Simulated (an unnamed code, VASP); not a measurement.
**One calculation of Ta5Sn3, two programs**

File POSCAR:

```
Ta5Sn3
1.0
    4.1027970000      7.1062520000      0.0000000000
   -4.1027970000      7.1062520000      0.0000000000
    0.0000000000      0.0000000000      5.6406120000
Sn Ta
6 10
Direct
    0.6100000000      0.3900000000      0.2500000000
    0.6100000000      0.0000000000      0.7500000000
    0.0000000000      0.6100000000      0.2500000000
    0.3900000000      0.6100000000      0.7500000000
    0.3900000000      0.0000000000      0.2500000000
    0.0000000000      0.3900000000      0.7500000000
    0.3333000000      0.3334000000      0.0000000000
    0.6666000000      0.6667000000      0.5000000000
    0.6667000000      0.6666000000      0.0000000000
    0.3334000000      0.3333000000      0.5000000000
    0.2300000000      0.7700000000      0.2500000000
    0.2300000000      0.0000000000      0.7500000000
    0.0000000000      0.2300000000      0.2500000000
    0.7700000000      0.2300000000      0.7500000000
    0.7700000000      0.0000000000      0.2500000000
    0.0000000000      0.7700000000      0.7500000000
```

The input INCAR.step1:

```
ALGO = Normal ; EDIFF = 1E-4
ENCUT = 520 ; GGA = PE
ISMEAR = -1 ; KPAR = 4
LASPH = True ; LCHARG = False
LREAL = Auto ; LWAVE = True
NBANDS = 111 ; NELM = 100
PREC = Accurate ; SIGMA = 0.1
```

Contents of INCAR.step2:

```
ALGO = Normal ; EDIFF = 1E-6
ENCUT = 520 ; ISIF = 2
ISMEAR = -1 ; ISTART = 1
KPAR = 4 ; LASPH = True
LCHARG = False ; LMIXTAU = True
LREAL = Auto ; LWAVE = False
METAGGA = R2SCAN ; NBANDS = 111
NELM = 100 ; PREC = Accurate
SIGMA = 0.1
```

KPOINTS

```
k-points
0
Gamma
  5 5 6
```

Input for the unnamed code:

```yaml
crystal:
  lattice:
    - [4.102797, 7.106252, 0.0]
    - [-4.102797, 7.106252, 0.0]
    - [0.0, 0.0, 5.640612]
  atoms:
    - { symbol: Sn, position: [0.61, 0.39, 0.25] }
    - { symbol: Sn, position: [0.61, 0.0, 0.75] }
    - { symbol: Sn, position: [0.0, 0.61, 0.25] }
    - { symbol: Sn, position: [0.39, 0.61, 0.75] }
    - { symbol: Sn, position: [0.39, 0.0, 0.25] }
    - { symbol: Sn, position: [0.0, 0.39, 0.75] }
    - { symbol: Ta, position: [0.3333, 0.3334, 0.0] }
    - { symbol: Ta, position: [0.6666, 0.6667, 0.5] }
    - { symbol: Ta, position: [0.6667, 0.6666, 0.0] }
    - { symbol: Ta, position: [0.3334, 0.3333, 0.5] }
    - { symbol: Ta, position: [0.23, 0.77, 0.25] }
    - { symbol: Ta, position: [0.23, 0.0, 0.75] }
    - { symbol: Ta, position: [0.0, 0.23, 0.25] }
    - { symbol: Ta, position: [0.77, 0.23, 0.75] }
    - { symbol: Ta, position: [0.77, 0.0, 0.25] }
    - { symbol: Ta, position: [0.0, 0.77, 0.75] }
  symmetry: { tolerance: 0.0003 }
kpoints:
  mp_grid: { grid: [5, 5, 6], shift: [0, 0, 0] }
magnetization:
  spin_polarized: false
scf:
  occupations: { method: fermi_dirac }
  lower_state_search: "off"
  max_iter: 200
hamiltonian:
  pseudopotentials: { kind: paw }
  xc: r2scan
basis:
  ecutwfc: 500
  fft_grid_basis: typed
output:
  forces: true
  stress: true
  eigenvalues: true
  bader: true
  populations: true
  elf: true
  write_potential: true
  volumetric_format: npy
  dos:
    e_range: [-12, 8]
    de: 0.05
    projected: { site_lists: { Sn: [Sn], Ta: [Ta] } }
checkpoint:
  read: saved_state
```

Alike in both runs: task single point; functional r2SCAN; k mesh 5 × 5 × 6; no spin polarisation.

|  | VASP | unnamed code |
| --- | --- | --- |
| version | VASP 6.6.1 | unnamed code |
| potentials or method | VASP PAW PBE potentials, release 64 (Sn_d, Ta_pv) | PAW plane waves |
| plane-wave cutoff (eV) | 520 | 500 |
| occupations | fermi-dirac, width 0.1 eV | fermi-dirac |
| valence electrons in the cell | 194 | 214 |

The unnamed code gave:

| Property | Result |
| --- | --- |
| pressure (GPa) | -9.7 |
| traceless stress, the component that is largest in VASP (GPa) | -3.92 |
| rms of the force components (eV/Å) | 0.305 |

**Question.** What did VASP give for the same quantities?

**Answer.** Pressure (GPa): -9.4; traceless stress, the component that is largest in VASP (GPa): -3.96; rms of the force components (eV/Å): 0.306.

VASP's potentials were made for PBE, not for r2SCAN. Atom by atom the forces differ by 0.006 eV/Å (rms over components). VASP's potentials hold 194 valence electrons a cell and the unnamed code's 214, so a difference there can come from the potentials and not from the codes. The unnamed code's warnings: structure snapped to symmetry.

Neither program's run includes spin-orbit coupling.
